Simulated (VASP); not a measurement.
# MgZn3O4: single point with PBE

The system is MgZn3O4.

```
Mg Zn O
1.0
     4.31330    0.00000    0.00000
     0.00000    4.31330    0.00000
     0.00000    0.00000    4.31330
Mg Zn O
1 3 4
Direct
  0.00000 0.00000 0.00000
  0.50000 0.00000 0.50000
  0.50000 0.50000 0.00000
  0.00000 0.50000 0.50000
  0.00000 0.50000 0.00000
  0.50000 0.50000 0.50000
  0.00000 0.00000 0.50000
  0.50000 0.00000 0.00000
```

- Program: VASP 6.6.1
- Task: single point
- Functional: PBE
- Potentials or basis: VASP PAW PBE potentials, release 64 (Mg, Zn, O)
- Cutoff: 520 eV
- k mesh: 4 × 4 × 4
- Occupations: gaussian, width 0.1 eV
- Spin: no spin polarisation

The pressure is 0.4 GPa. The band gap on the k mesh is 1.01 eV, indirect (least direct gap 2.24 eV).

Levels at points of the mesh, in eV from the valence-band top:
| k point | band 27 | band 28 | band 29 | band 30 | band 31 | band 32 | band 33 | band 34 | band 35 | band 36 |
| --- | --- | --- | --- | --- | --- | --- | --- | --- | --- | --- |
| (0.00, 0.00, 0.00) | -2.53 | -2.53 | -1.23 | -1.23 | -1.23 | 1.01 | 4.02 | 4.02 | 7.58 | 10.28 |
| (0.50, 0.00, 0.00) | -2.12 | -1.91 | -1.91 | -1.61 | -1.61 | 4.72 | 5.08 | 6.64 | 8.64 | 9.99 |
| (0.50, 0.50, 0.00) | -2.10 | -1.68 | -0.15 | -0.15 | -0.12 | 6.55 | 6.71 | 6.71 | 7.09 | 9.13 |
| (0.50, 0.50, 0.50) | -0.12 | -0.12 | 0.00 | 0.00 | 0.00 | 5.30 | 5.67 | 5.67 | 5.67 | 8.82 |

It took 29 s on 1 thread of Intel(R) Xeon(R) Platinum 8488C (Sapphire Rapids) (shared host), peak memory 0.18 GiB.

A k mesh can miss the band edges. Expect the measured gap to be larger: semilocal functionals such as PBE lack the derivative discontinuity.
